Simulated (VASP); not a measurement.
A run of VASP 6.6.1 is set up as follows.

Contents of POSCAR:

```
ZrSi11O23
1.0
   -2.5104095100      4.3481568300      5.5092742100
    5.0208190300      0.0000000000      5.5092742100
    5.0208190300      8.6963136500      0.0000000000
Si O Zr
11 23 1
Direct
    0.3991316100      0.9044350900      0.0466194800
    0.9133731700      0.4249555800      0.2673271500
   -0.0039823700     -0.0105808300      0.2600297100
    0.5046593600      0.4969050500      0.0030582700
    0.1029039200      0.5568160400      0.4495560600
    0.5898654700      0.0675636500      0.2046444100
    0.3963518300      0.9596406900      0.5382407000
    0.9023402500      0.4377955000      0.7778002300
    0.0033663400      0.0143879400      0.7649640700
    0.1093685800      0.5752415800      0.9330900700
    0.6050023200      0.0532843200      0.7127845500
    0.0576101500      0.4782920900      0.3307262900
    0.5427718000      0.9502893100      0.1155317600
    0.0613308100      0.8012556800      0.3878141400
    0.5760110500      0.2957691300      0.1184406100
    0.1729444200      0.0088003300      0.1097628200
    0.6826241300      0.5175687700      0.3354337600
    0.5435713300      0.2905827800      0.6640143000
    0.8093605900      0.9639645600      0.2240248800
    0.4240650600      0.6683798000      0.0892197000
    0.9414567700      0.1876702900      0.3133762100
    0.4305675300      0.0609789500      0.3636097400
    0.9580900500      0.5112694600      0.0902568400
    0.0742231500      0.4938352300      0.8136682400
    0.5744049500      0.9741536000      0.5907898600
    0.0776292100      0.8136196800      0.8818951000
    0.1838866800      0.0710079300      0.6232661300
    0.6881659400      0.5454885200      0.8633051600
    0.3338668700      0.4775831000      0.9452927200
    0.8339495900      0.9777789400      0.7151461900
    0.3937931200      0.7318150400      0.5753602500
    0.9196683600      0.2003294500      0.8372257800
    0.4578748100     -0.0176919300      0.8701570700
    0.9231190900      0.5126464200      0.6028080700
    0.4630062100      0.5023505900      0.5061305100
```

The input INCAR.step1:

```
SYSTEM = ZrSi11O23
PREC     = Accurate       ! precision mode
ENCUT    = 520            ! plane-wave cutoff, eV
EDIFF    = 1E-5           ! SCF threshold, eV
ISMEAR   = -1             ! smearing method
SIGMA    = 0.01           ! smearing width, eV
LREAL    = Auto         
LASPH    = .TRUE.         ! aspherical terms in the spheres
NELM     = 120            ! most SCF steps
ALGO     = Normal         ! electronic algorithm
ISIF     = 2              ! what is computed and relaxed
LWAVE    = .TRUE.         ! write WAVECAR
LCHARG   = .FALSE.        ! write CHGCAR
NBANDS   = 120            ! bands
GGA      = PE             ! functional
GGA_COMPAT= .FALSE.
```

INCAR.step2

```
SYSTEM = ZrSi11O23
PREC     = Accurate       ! precision mode
ENCUT    = 520            ! plane-wave cutoff, eV
EDIFF    = 1E-6           ! SCF threshold, eV
ISMEAR   = -1             ! smearing method
SIGMA    = 0.01           ! smearing width, eV
LREAL    = Auto         
LASPH    = .TRUE.         ! aspherical terms in the spheres
NELM     = 120            ! most SCF steps
ALGO     = Normal         ! electronic algorithm
ISIF     = 2              ! what is computed and relaxed
LWAVE    = .FALSE.        ! write WAVECAR
LCHARG   = .FALSE.        ! write CHGCAR
GGA      = PE             ! functional
LHFCALC  = .TRUE.         ! exact exchange
HFSCREEN = 0.2079         ! screening, 1/A
PRECFOCK = Fast         
NBANDS   = 120            ! bands
ISTART   = 1            
GGA_COMPAT= .FALSE.
```

The input KPOINTS:

```
Automatic mesh
0
Gamma
  1 1 1
  0.25 0.25 0.25
```

Potentials or basis: VASP PAW PBE potentials, release 64 (Si, O, Zr_sv).

Run with:

```console
$ cat potpaw_PBE.64/Si/POTCAR potpaw_PBE.64/O/POTCAR potpaw_PBE.64/Zr_sv/POTCAR > POTCAR
$ cp INCAR.step1 INCAR
$ mpirun -np 1 vasp_std > vasp.out
$ cp INCAR.step2 INCAR
$ mpirun -np 1 vasp_std > vasp.out
```

**Question.** Estimate the largest force.

**Answer.** 0.542 eV/Å.

**Question.** Estimate the band gap on the k mesh.

**Answer.** 4.86 eV.

Stress tensor (GPa, compression positive):
```
-2.91 -0.53  0.42
-0.53 -4.06 -0.37
 0.42 -0.37 -3.66
```

Caveat: the k points lie up to 0.92 Å⁻¹ apart, too coarse for converged energies, forces and pressures; the PAW data sets were made with another functional, which shifts forces and pressure a little.

Cost: the HSE06 single point behind this (35 atoms in its input) took 10 min of wall time on one MPI rank of Intel Xeon Platinum 8375C (Ice Lake). The host was shared with other jobs.
